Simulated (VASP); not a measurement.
## Pb: single point with PBEsol

Crystal: Pb.

```
Pb
1.0
     0.00000    3.45867    3.45867
     3.45867    0.00000    3.45867
     3.45867    3.45867    0.00000
Pb
2
Direct
  0.50000 0.50000 0.50000
  0.75000 0.75000 0.75000
```

This isn't the form of Pb at room conditions, which is fcc.

- Program: VASP 6.6.1
- Task: single point
- Functional: PBEsol
- Potentials or basis: VASP PAW PBE potentials, release 64 (Pb_d)
- Cutoff: 500 eV
- k mesh: 6 × 6 × 6
- Occupations: fermi-dirac, width 0.05 eV
- Spin: no spin polarisation

* Pressure: -0.1 GPa
* Band gap on the k mesh: zero (bands 14 and 15 overlap by 1.12 eV)

Levels at points of the mesh, in eV from the Fermi level:
| k point | band 10 | band 11 | band 12 | band 13 | band 14 | band 15 | band 16 | band 17 | band 18 | band 19 |
| --- | --- | --- | --- | --- | --- | --- | --- | --- | --- | --- |
| (0.00, 0.00, 0.00) | -16.50 | -10.97 | -3.95 | 0.48 | 0.48 | 0.48 | 2.48 | 2.48 | 2.48 | 4.08 |
| (0.50, 0.00, 0.00) | -16.44 | -9.66 | -7.01 | -0.91 | -0.65 | -0.65 | 3.58 | 3.58 | 5.45 | 7.17 |
| (0.50, 0.50, 0.00) | -16.41 | -8.38 | -8.38 | -1.85 | -1.85 | 0.91 | 0.91 | 7.15 | 7.15 | 8.12 |

It took 30 s on 1 thread of Intel Xeon 8481C (shared host), peak memory 0.2 GiB.

Caveat: the PAW data sets were made with another functional, which shifts forces and pressure a little; spin-orbit coupling is left out, which moves the levels of the heavy elements.
